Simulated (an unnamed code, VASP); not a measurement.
## Ru: VASP beside the unnamed code

Contents of INCAR:

```
PREC     = Accurate       # precision mode
ENCUT    = 520            # plane-wave cutoff, eV
EDIFF    = 1E-7           # SCF threshold, eV
ISMEAR   = 0              # smearing method
SIGMA    = 0.15           # smearing width, eV
LREAL    = F              # projectors in reciprocal space
LASPH    = T              # aspherical terms in the spheres
NELM     = 80             # most SCF steps
ALGO     = Fast           # electronic algorithm
ISIF     = 2              # what is computed and relaxed
LWAVE    = F              # write WAVECAR
LCHARG   = F              # write CHGCAR
GGA      = PS             # functional
NBANDS   = 21             # bands
```

File KPOINTS:

```
regular mesh
0
Gamma
  18 18 10
```

Contents of POSCAR:

```
Ru
1.0
    2.7972721434      0.0000000000      0.0000000000
   -1.3986360717      2.4225087375      0.0000000000
    0.0000000000      0.0000000000      4.2523798378
Ru
2
Direct
    0.3233090145      0.6466180290      0.2500000000
    0.6766909855      0.3533819710      0.7500000000
```

Input for the unnamed code:

```yaml
crystal:
  lattice:
    - [2.7972721434, 0.0, 0.0]
    - [-1.3986360717, 2.4225087375, 0.0]
    - [0.0, 0.0, 4.2523798378]
  atoms:
    - { symbol: Ru, position: [0.3233090145, 0.646618029, 0.25] }
    - { symbol: Ru, position: [0.6766909855, 0.353381971, 0.75] }
basis:
  ecutwfc: 420
kpoints:
  mp_grid: { grid: [18, 18, 10] }
hamiltonian:
  xc: pbesol
  pseudopotentials: { kind: paw, paw: { folder: soft_1 } }
scf:
  occupations: { method: gaussian, width: 0.15 }
output:
  forces: true
  stress: true
  eigenvalues: true
```

Change from the starting cell: mode 5 frozen in at -0.047 Å, equal normal strain along x and y +0.0400.

Alike in both runs: task single point; functional PBEsol; k mesh 18 × 18 × 10; occupations gaussian, width 0.15 eV; no spin polarisation.

|  | VASP | unnamed code |
| --- | --- | --- |
| version | VASP 6.6.1 | unnamed code |
| potentials or method | VASP PAW PBE potentials, release 64 (Ru_pv) | scalar-relativistic, plane waves, PAW |
| plane-wave cutoff (eV) | 520 | 420 |
| valence electrons in the cell | 28 | 32 |

```csv
,VASP,unnamed code,unnamed code less VASP
gap on the k mesh at the Fermi level (eV),none,none,-
pressure (GPa),-21.3,-21.2,+0.14
"traceless stress, the component that is largest in VASP (GPa)",8.68,8.70,+0.020
rms of the force components (eV/Å),0.370,0.371,+0.0011
```

VASP's potentials were made for PBE, not for PBEsol, and the unnamed code warns of the same on its side. Atom by atom the forces differ by 0.001 eV/Å (rms over components). A gap of «none» marks a metal or a gap that the smearing closes. The functional is the same, so the differences come from potentials, cutoffs and numerics. VASP's potentials hold 28 valence electrons a cell and the unnamed code's 32, so a difference there can come from the potentials and not from the codes.

How long it took:

|  | VASP | unnamed code |
| --- | --- | --- |
| wall time | not given | 7.3 s |
| run on | 1 core | 1 thread |
| processor | Intel Xeon 6975P-C (Granite Rapids) | Intel Xeon 6975P-C (Granite Rapids) |
| launch command | `mpirun -np 1 vasp_std > vasp.out` | `dft run input.yaml --threads 1 --pin off --max-ram 2048MiB --backend cpu --events-out ev --progress --plain --runs-dir out` |

Each time is that of a single run on a shared host, so it is rough. A time includes anything else that the run computed. The unnamed code was a development build.
